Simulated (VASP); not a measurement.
Set up this calculation in VASP 6.6.1, as the native input.

```yaml
Task: single point
Functional: LDA
Potentials_or_basis: VASP PAW LDA potentials, release 64 (Cr_pv)
Cutoff: 500 eV
k_mesh: 6 × 6 × 6
Occupations: fermi-dirac, width 0.1 eV
Spin: no spin polarisation
Dipole_correction: no
Further_INCAR_settings: ALGO = Normal; EDIFF = 1e-06; NBANDS = 12
```

The structure of Cr lies in POSCAR:

```
Cr
1.0
   -1.3942485114      1.3942485114      1.3942485114
    1.3942485114     -1.3942485114      1.3942485114
    1.3942485114      1.3942485114     -1.3942485114
Cr
1
Direct
    0.0000000000      0.0000000000      0.0000000000
```

One way to write it, as run:

INCAR

```
PREC = Accurate ; ENCUT = 500
EDIFF = 1E-6 ; ISMEAR = -1
SIGMA = 0.1 ; LREAL = False
LASPH = True ; NELM = 120
ALGO = Normal ; ISIF = 2
LWAVE = False ; LCHARG = False
NBANDS = 12 ; GGA_COMPAT = False
```

KPOINTS

```
regular mesh
0
Gamma
  6 6 6
```

Potentials or basis: VASP PAW LDA potentials, release 64 (Cr_pv).

Command:

```sh
$ cat potpaw_LDA.64/Cr_pv/POTCAR > POTCAR
$ mpirun -np 1 vasp_std > vasp.out
```

It gave:

```json
{"Pressure": "-0.9 GPa", "Band gap on the k mesh": "zero (band 6 reaches 14.42 eV, above the bottom of band 7 at 10.72 eV)"}
```

Caveat: the k points lie up to 0.53 Å⁻¹ apart; the run has no spin polarisation.

It took 3.7 s on 1 thread of Intel Xeon 8259CL (shared host), peak memory 0.11 GiB.
